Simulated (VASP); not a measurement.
# Si (R3) in VASP: single point with LDA

Aim: the single point of Si with LDA.

Program: VASP 6.6.1. These are calculated values, not measurements. Logs are shortened: lines on timing, memory, paths and dates and some standing lists are left out, and cuts for length are marked.

## (1) The cell of the first run

The structure is trigonal, space group R3 (No. 146). Conventional cell: a = 9.319 Å, b = 9.319 Å, c = 5.577 Å, α = 90.00°, β = 90.00°, γ = 120.00°. Within 3.1 Å of Si (site symmetry 1) lie 4 Si at 2.34 to 2.35 Å. Si (site symmetry 1) has 4 Si at 2.35 to 2.36 Å within 3.1 Å. Within 3.2 Å of Si (site symmetry 3) lie 5 Si at 2.34 to 3.17 Å. Within 3.2 Å of Si (site symmetry 3) lie 5 Si at 2.36 to 3.17 Å.

## (2) Single point, LDA (atoms displaced along a vibrational mode)

INCAR reads:

```
  PREC = Accurate
  ENCUT = 520
  EDIFF = 1E-6
  ISMEAR = 0
  SIGMA = 0.15
  LREAL = False
  LASPH = True
  NELM = 80
  ALGO = Normal
  ISIF = 2
  LWAVE = False
  LCHARG = False
  GGA = CA
  NBANDS = 26
```

KPOINTS reads:

```
regular mesh
0
Gamma
  12 12 12
```

POSCAR reads:

```
Si
1.0
    4.6594203132      2.6901175721      1.8589531703
   -4.6594203132      2.6901175721      1.8589531703
    0.0000000000     -5.3802351441      1.8589531703
Si
8
Direct
    0.0196380530      0.7223955813      0.5224802850
    0.9735504146      0.2795721659      0.4716047568
    0.7209430318      0.7209430318      0.7209430318
    0.2795721659      0.4716047568      0.9735504146
    0.4716047568      0.9735504146      0.2795721659
    0.7223955813      0.5224802850      0.0196380530
    0.2898157116      0.2898157116      0.2898157116
    0.5224802850      0.0196380530      0.7223955813
```

Potentials or basis: VASP PAW LDA potentials, release 64 (Si).

On the command line:

```console
$ cat potpaw_LDA.64/Si/POTCAR > POTCAR
$ mpirun -np 1 vasp_std > vasp.out
```

OUTCAR:

```text
PREC = Accurate
   ENCUT = 520
   EDIFF = 1E-6
   ISMEAR = 0
   LREAL = False
   LASPH = True
   NELM = 80
   ISIF = 2
   GGA = CA

 ion  position               nearest neighbor table
   1  0.020  0.722  0.522-   3 2.34   2 2.35   6 2.35   8 2.35
   2  0.974  0.280  0.472-   1 2.35   7 2.36   4 2.36   5 2.36
   3  0.721  0.721  0.721-   6 2.34   1 2.34   8 2.34   7 2.40
   4  0.280  0.472  0.974-   6 2.35   7 2.36   2 2.36   5 2.36
   5  0.472  0.974  0.280-   8 2.35   7 2.36   4 2.36   2 2.36
   6  0.722  0.522  0.020-   3 2.34   4 2.35   1 2.35   8 2.35
   7  0.290  0.290  0.290-   4 2.36   2 2.36   5 2.36   3 2.40
   8  0.522  0.020  0.722-   3 2.34   5 2.35   6 2.35   1 2.35

  LATTYP: Found a trigonal (rhomboedric) cell.
 ALAT       =     5.6923314289
 COS(alpha) =    -0.3400265905

  Lattice vectors:

 A1 = (   4.6594203132,   2.6901175721,   1.8589531703)
 A2 = (  -4.6594203132,   2.6901175721,   1.8589531703)
 A3 = (   0.0000000000,  -5.3802351441,   1.8589531703)

Analysis of symmetry for initial positions (statically):
=====================================================================
 Subroutine PRICEL returns:
 Original cell was already a primitive cell.

 Routine SETGRP: Setting up the symmetry group for a
 trigonal (rhombohedral) supercell.

 Subroutine GETGRP returns: Found  3 space group operations
 (whereof  3 operations were pure point group operations)
 out of a pool of 12 trial point group operations.

The static configuration has the point symmetry C_3 .

Analysis of symmetry for dynamics (positions and initial velocities):
=====================================================================
 Subroutine PRICEL returns:
 Original cell was already a primitive cell.

 Routine SETGRP: Setting up the symmetry group for a
 trigonal (rhombohedral) supercell.

 Subroutine GETGRP returns: Found  3 space group operations
 (whereof  3 operations were pure point group operations)
 out of a pool of 12 trial point group operations.

The dynamic configuration has the point symmetry C_3 .

 Subroutine INISYM returns: Found  3 space group operations
 (whereof  3 operations are pure point group operations),
 and found     1 'primitive' translations

----------------------------------------------------------------------------------------

                                     Primitive cell

  volume of cell :     139.8050

  direct lattice vectors                    reciprocal lattice vectors
     4.659420313  2.690117572  1.858953170     0.107309486  0.061955161  0.179312389
    -4.659420313  2.690117572  1.858953170    -0.107309486  0.061955161  0.179312389
     0.000000000 -5.380235144  1.858953170     0.000000000 -0.123910322  0.179312389

  length of vectors
     5.692331429  5.692331429  5.692331429     0.217960319  0.217960319  0.217960319

  position of ions in fractional coordinates (direct lattice)
     0.019638053  0.722395581  0.522480285
     0.973550415  0.279572166  0.471604757
     0.720943032  0.720943032  0.720943032
     0.279572166  0.471604757  0.973550415
     0.471604757  0.973550415  0.279572166
     0.722395581  0.522480285  0.019638053
     0.289815712  0.289815712  0.289815712
     0.522480285  0.019638053  0.722395581

  ion indices of the primitive-cell ions
   primitive index   ion index
                 1           1
                 2           2
                 3           3
                 4           4
                 5           5
                 6           6
                 7           7
                 8           8

----------------------------------------------------------------------------------------

 KPOINTS: regular mesh

Automatic generation of k-mesh.
 Grid dimensions read from file:
 generate k-points for:   12   12   12

 Generating k-lattice:

  Cartesian coordinates                     Fractional coordinates (reciprocal lattice)
     0.008942457  0.005162930  0.014942699     0.083333333  0.000000000 -0.000000000
    -0.008942457  0.005162930  0.014942699     0.000000000  0.083333333 -0.000000000
     0.000000000 -0.010325860  0.014942699     0.000000000  0.000000000  0.083333333

  Length of vectors
     0.018163360  0.018163360  0.018163360

  Shift w.r.t. Gamma in fractional coordinates (k-lattice)
     0.000000000  0.000000000  0.000000000

 Subroutine IBZKPT returns following result:
 ===========================================

 Found    294 irreducible k-points:

 Following reciprocal coordinates:
            Coordinates               Weight
  0.000000  0.000000  0.000000      1.000000
  0.083333  0.000000  0.000000      6.000000
  0.166667  0.000000  0.000000      6.000000
  0.250000  0.000000  0.000000      6.000000
  0.333333  0.000000  0.000000      6.000000
  0.416667  0.000000  0.000000      6.000000
[... 16 lines left out ...]
 -0.250000  0.083333  0.000000      6.000000
  0.250000 -0.000000 -0.083333      6.000000
 [... further k-points ...]
   k-points           NKPTS =    294   k-points in BZ     NKDIM =    294   number of bands    NBANDS=     26
   number of dos      NEDOS =    301   number of ions     NIONS =      8
   total plane-waves  NPLWV =  74088
   dimension x,y,z NGX =    42 NGY =   42 NGZ =   42
   dimension x,y,z NGXF=    84 NGYF=   84 NGZF=   84
   ions per type =               8
   NGX,Y,Z   is equivalent  to a cutoff of  12.27, 12.27, 12.27 a.u.
   NGXF,Y,Z  is equivalent  to a cutoff of  24.53, 24.53, 24.53 a.u.
 SYSTEM =  unknown system
   PREC   = accura    normal or accurate (medium, high low for compatibility)
   ISTART =      0    job   : 0-new  1-cont  2-samecut
   ICHARG =      2    charge: 1-file 2-atom 10-const
   ISPIN  =      1    spin polarized calculation?
   LNONCOLLINEAR =      F non collinear calculations
   LSORBIT =      F    spin-orbit coupling
   LASPH  =      T    aspherical Exc in radial PAW
   ENCUT  =  520.0 eV  38.22 Ry    6.18 a.u.  10.58 10.58 10.58*2*pi/ulx,y,z
   NELM   =     80;   NELMIN=  2; NELMDL= -5     # of ELM steps
   EDIFF  = 0.1E-05   stopping-criterion for ELM
   LREAL  =      F    real-space projection
   EDIFFG = 0.1E-04   stopping-criterion for IOM
   NSW    =      0    number of steps for IOM
   IBRION =     -1    ionic relax: 0-MD 1-quasi-New 2-CG
   NFREE  =      0    steps in history (QN), initial steepest desc. (CG)
   ISIF   =      2    stress and relaxation
   ISYM   =      2    0-nonsym 1-usesym 2-fastsym
   POTIM  = 0.5000    time-step for ionic-motion
   TEBEG  =    0.0;   TEEND  =   0.0 temperature during run
   PSTRESS=    0.0 pullay stress
   NELECT =      32.0000    total number of electrons
   NUPDOWN=      -1.0000    fix difference up-down
   EMIN   =  10.00;   EMAX   =-10.00  energy-range for DOS
   EFERMI =   0.00;   METHOD = LEGACY
   ISMEAR =     0;   SIGMA  =   0.15  broadening in eV -4-tet -1-fermi 0-gaus
   EFERMI_NEDOS =   21; number of points for ismear=-14 and -15
   IALGO  =     38    algorithm
   IMIX   =      4    mixing-type and parameters
     AMIX     =   0.40;   BMIX     =  1.00
     AMIX_MAG =   1.60;   BMIX_MAG =  1.00
  volume/ion in A,a.u.               =      17.48       117.93
  Fermi-wavevector in a.u.,A,eV,Ry     =   1.001422  1.892414 13.644553  1.002846
  Thomas-Fermi vector in A             =   2.133843
   LORBIT       =      0    0 simple, 1 ext, 2 COOP (PROOUT), +10 PAW based schemes
   GGA     = CA    functional components
   LHFCALC =     F    Hartree Fock is set to
   AEXX    =    0.0000 exact exchange contribution
   IVDW    =     0    specifies the selected vdW correction
   LEPSILON=     F    determine dielectric tensor
   LRPA    =     F    only Hartree local field effects (RPA)
 non-spin polarized calculation
 Gauss-broadening in eV      SIGMA  =   0.15
  energy-cutoff  :      520.00
  volume of cell :      139.81
 maximum number of plane-waves:      3786
   NGX = 21   NGY = 21   NGZ = 21

 number of electron      32.0000002 magnetization

 Free energy of the ion-electron system (eV)
  ---------------------------------------------------
  ext. energy  EPLUGINS =         0.00000000
  ---------------------------------------------------
  free energy    TOTEN  =       -46.71204787 eV

  energy without entropy =      -46.70634074  energy(sigma->0) =      -46.70919431

 E-fermi :   7.5233     XC(G=0): -10.2896

 val. band max:        7.5200108413   @ k =   0.4167   0.0833   0.0000
 cond. band min:       7.5352587020   @ k =  -0.0833   0.5000   0.0833
 fundamental gap:      0.0152478607
 Fermi energy:         7.5232900027

 k-point     1 :       0.0000    0.0000    0.0000
  band No.  band energies     occupation
      1      -5.4649      2.00000
      2      -0.8712      2.00000
      3      -0.4342      2.00000
      4      -0.4342      2.00000
      5      -0.2233      2.00000
      6       0.9041      2.00000
[... 18 lines left out ...]
     25      12.7922      0.00000
     26      13.1863      0.00000

 k-point     2 :       0.0833    0.0000    0.0000
  band No.  band energies     occupation
      1      -5.4213      2.00000
      2      -0.9812      2.00000
      3      -0.6706      2.00000
      4      -0.4801      2.00000
      5      -0.2700      2.00000
      6       0.8853      2.00000
[... 18 lines left out ...]
     25      12.7286      0.00000
     26      13.0403      0.00000

 k-point     3 :       0.1667    0.0000    0.0000
  band No.  band energies     occupation
      1      -5.2910      2.00000
      2      -1.3843      2.00000
      3      -1.0219      2.00000
      4      -0.6250      2.00000
      5      -0.3468      2.00000
      6       0.7562      2.00000
[... 572 lines left out ...]
 k-point    23 :      -0.2500    0.0833    0.0000
  band No.  band energies     occupation
      1      -5.1616      2.00000
      2      -1.7793      2.00000
      3      -1.2293      2.00000
      4      -0.8327      2.00000
      5      -0.3151      2.00000
      6       0.7328      2.00000
[... 18 lines left out ...]
     25      12.4808      0.00000
     26      12.6480      0.00000

 k-point    24 :       0.2500   -0.0000   -0.0833
  band No.  band energies     occupation
      1      -5.1618      2.00000
      2      -1.6968      2.00000
      3      -1.3836      2.00000
      4      -0.8317      2.00000
      5      -0.2293      2.00000
      6       0.7311      2.00000
[... 18 lines left out ...]
     25      12.4239      0.00000
     26      12.6851      0.00000

 [... further k-points ...]
[... 5 lines left out ...]
  --------------------------------------------------------------------------------------
  -------------------------------------------------------------------------------------
  Total        0.0146342      0.0146342      0.0288205      0.0000000      0.0000000     -0.0000000
  in kB        0.1677097      0.1677097      0.3302848      0.0000000      0.0000000     -0.0000000
  external PRESSURE =       0.2219014 kB  Pullay stress =       0.0000000 kB

 VOLUME and BASIS-vectors are now :
 -----------------------------------------------------------------------------
  energy-cutoff  :      520.00
  volume of cell :      139.81
      direct lattice vectors                 reciprocal lattice vectors
     4.659420313  2.690117572  1.858953170     0.107309486  0.061955161  0.179312389
    -4.659420313  2.690117572  1.858953170    -0.107309486  0.061955161  0.179312389
     0.000000000 -5.380235144  1.858953170     0.000000000 -0.123910322  0.179312389

 POSITION                                       TOTAL-FORCE (eV/Angst)
 -----------------------------------------------------------------------------------
     -3.27444     -0.81491      2.35067         0.060573     -0.024473      0.039548
      3.23354      0.83370      3.20619         0.080002     -0.040060      0.029278
      0.00000      0.00000      4.02060        -0.000000     -0.000000     -0.088949
     -0.89476     -3.21718      3.20619        -0.074694     -0.049253      0.029278
     -2.33878      2.38347      3.20619        -0.005308      0.089314      0.029278
      0.93149      3.24321      2.35067        -0.051480     -0.040221      0.039548
      0.00000      0.00000      1.61626        -0.000000     -0.000000     -0.117529
      2.34295     -2.42830      2.35067        -0.009093      0.064694      0.039548
 -----------------------------------------------------------------------------------
    total drift:                                0.000000     -0.000000     -0.000080

  FREE ENERGIE OF THE ION-ELECTRON SYSTEM (eV)
  ---------------------------------------------------
  free  energy   TOTEN  =       -46.7120478689 eV

  energy  without entropy=      -46.7063407438  energy(sigma->0) =      -46.70919431
```

Wall time 33 min (1 thread of Intel Xeon 8259CL, shared host); peak memory 0.73 GiB.

Results:

- Free energy: -46.7120 eV
- Pressure: 0.0 GPa
- Largest force: 0.118 eV/Å
- Band gap on the k mesh: zero (bands 16 and 17 overlap by 0.35 eV)

Forces in eV/Å, atoms in the order of the input:
```
Si   0.061 -0.024  0.040
Si   0.080 -0.040  0.029
Si   0.000  0.000 -0.089
Si  -0.075 -0.049  0.029
Si  -0.005  0.089  0.029
Si  -0.051 -0.040  0.040
Si   0.000  0.000 -0.118
Si  -0.009  0.065  0.040
```

Levels at points of the mesh, in eV from the Fermi level:
```
           k point  band 12  band 13  band 14  band 15  band 16  band 17  band 18  band 19  band 20  band 21
(0.00, 0.00, 0.00)    -4.26    -4.26    -1.41    -1.41    -0.83     1.72     1.91     1.91     4.08     4.08
(0.50, 0.00, 0.00)    -2.50    -1.88    -1.77    -1.47    -1.12    -0.15     0.73     1.96     2.13     2.17
(0.50, 0.50, 0.00)    -2.60    -2.33    -1.89    -1.72    -1.31     0.33     0.68     1.33     2.01     2.03
(0.50, 0.50, 0.50)    -3.01    -2.55    -2.09     0.20     0.20     1.68     2.48     2.68     2.68     2.82
```

Caveat: the cell differs from its parent crystal (atoms displaced along a vibrational mode); semilocal functionals underestimate gaps, and a narrow one can read as zero.
